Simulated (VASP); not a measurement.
Runs of VASP 6.6.1 on GaSb. The structure is that of space group I-4m2 (No. 119), or close to it. The cells are those of the table. 

| cell | gap on the mesh (eV) | pressure (GPa) |
| --- | --- | --- |
| a = 4.190 Å, angles 97.4, 97.4, 138.0°, 2 atoms | none | (b) |
| a = 3.895 Å, angles 97.3, 97.3, 138.1°, 2 atoms | none | 27.4 |
| a = 4.259 Å, angles 96.7, 96.7, 140.1°, 2 atoms | none | (a) |
| a = 4.070 Å, angles 99.6, 99.6, 131.9°, 2 atoms | none | 4.3 |
| a = 4.366 Å, angles 96.9, 96.9, 139.3°, 2 atoms | none | -2.1 |

Alike in all rows: task single point; level PBE; potentials or basis VASP PAW PBE potentials, release 64 (Ga_d, Sb); no spin polarisation; k mesh 16 × 16 × 16; cutoff (eV) 520; smearing gaussian 0.15 eV.

**Question.** Estimate the missing entries.

**Answer.** (a) 2.6; (b) 3.0.

Caveats: spin-orbit coupling is left out, which moves the levels of the heavy elements; the cell stands under pressure (at least some runs); the stress differs along the axes, from 25 to 32 GPa (at least some runs); the stress differs along the axes, from -0 to 8 GPa (at least some runs); the stress differs along the axes, from 0 to 6 GPa (at least some runs).

A k mesh can miss the band edges, and the runs leave out spin-orbit coupling on Ga, Sb.

A gap of «none» marks levels without a gap at the run's occupations.

Timing: 5 timed runs behind this (PBE single point; inputs of 2 atoms) needed 75 s to 2.2 min of wall time each (median 1.7 min), on one MPI rank of various AMD EPYC and Intel Xeon processors. Launch command: `mpirun -np 1 vasp_std > vasp.out`. The hosts were shared with other jobs, which can slow a run.
